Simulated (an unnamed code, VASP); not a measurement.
## Zn3S2O in VASP and in the unnamed code

File INCAR:

```
  PREC = Accurate
  ENCUT = 600
  EDIFF = 1E-7
  ISMEAR = 0
  SIGMA = 0.02
  LREAL = False
  LASPH = True
  NELM = 80
  ALGO = Normal
  ISIF = 3
  LWAVE = False
  LCHARG = False
  GGA = PE
  IBRION = 2
  NSW = 100
  EDIFFG = -0.01
```

The input KPOINTS:

```
Automatic mesh
0
Gamma
  10 10 10
```

File POSCAR:

```
Zn3S2O
1.0
   -1.8403942449      1.8403942449      7.6096010520
    1.8403942449     -1.8403942449      7.6096010520
    1.8403942449      1.8403942449     -7.6096010520
Zn S O
3 2 1
Direct
    0.5636551591      0.0636551591      0.5000000000
    0.2500000000      0.7500000000      0.5000000000
    0.9363448409      0.4363448409      0.5000000000
    0.8433374454      0.8433374454      0.0000000000
    0.1566625546      0.1566625546      0.0000000000
    0.5000000000      0.5000000000      0.0000000000
```

Input for the unnamed code:

```yaml
crystal:
  lattice:
    - [-1.8403942449, 1.8403942449, 7.609601052]
    - [1.8403942449, -1.8403942449, 7.609601052]
    - [1.8403942449, 1.8403942449, -7.609601052]
  atoms:
    - { symbol: Zn, position: [0.5636551591, 0.0636551591, 0.5] }
    - { symbol: Zn, position: [0.25, 0.75, 0.5] }
    - { symbol: Zn, position: [0.9363448409, 0.4363448409, 0.5] }
    - { symbol: S, position: [0.8433374454, 0.8433374454, 0.0] }
    - { symbol: S, position: [0.1566625546, 0.1566625546, 0.0] }
    - { symbol: O, position: [0.5, 0.5, 0.0] }
basis:
  ecutwfc: 420
kpoints:
  mp_grid: { grid: [10, 10, 10] }
hamiltonian:
  xc: pbe
scf:
  occupations: { method: gaussian, width: 0.02 }
output:
  forces: true
  stress: true
  eigenvalues: true
  write_density: true
  write_potential: true
  elf: true
  volumetric_format: npy
relax:
  adjacent_minimum: "off"
  f_tol: 0.01
  max_steps: 80
  cell: { stress_tol: 0.05 }
```

Alike in both runs: task relaxation of cell and atoms; functional PBE; k mesh 10 × 10 × 10; occupations gaussian, width 0.02 eV; no spin polarisation.

```csv
,VASP,unnamed code
version,VASP 6.6.1,unnamed code
potentials or method,"VASP PAW PBE potentials, release 64 (Zn, S, O)","scalar-relativistic, plane waves, PAW"
plane-wave cutoff (eV),600,420
valence electrons in the cell,54,54
```

VASP gave:

| Quantity | Value |
| --- | --- |
| gap on the k mesh at the Fermi level, each at its own relaxed structure (eV) | 1.10 |
| relaxed volume (Å³/atom) | 17.23 |
| relaxed length of the cell vector where the two differ most in proportion (Å) | 8.033 |

Problem. Which values does the unnamed code return?

Solution. gap on the k mesh at the Fermi level, each at its own relaxed structure (eV): 1.11; relaxed volume (Å³/atom): 17.18; relaxed length of the cell vector where the two differ most in proportion (Å): 8.016.

Run times:

|  | VASP | unnamed code |
| --- | --- | --- |
| wall time | not given | 5.4 min |
| run on | 1 core | 1 thread |
| processor | virtual AMD Turin | Intel Xeon at 2.5 GHz (Skylake/Cascade Lake) |
| launch command | `mpirun -np 1 vasp_std > vasp.out` | `dft run input.yaml --threads 1 --pin off --max-ram 2560MiB --backend cpu --events-out ev --progress --plain --runs-dir out` |

Each time is that of a single run on a host shared with other jobs, which can slow it. The unnamed code's time covers its whole relaxation, of 4 steps. The unnamed code was a development build.
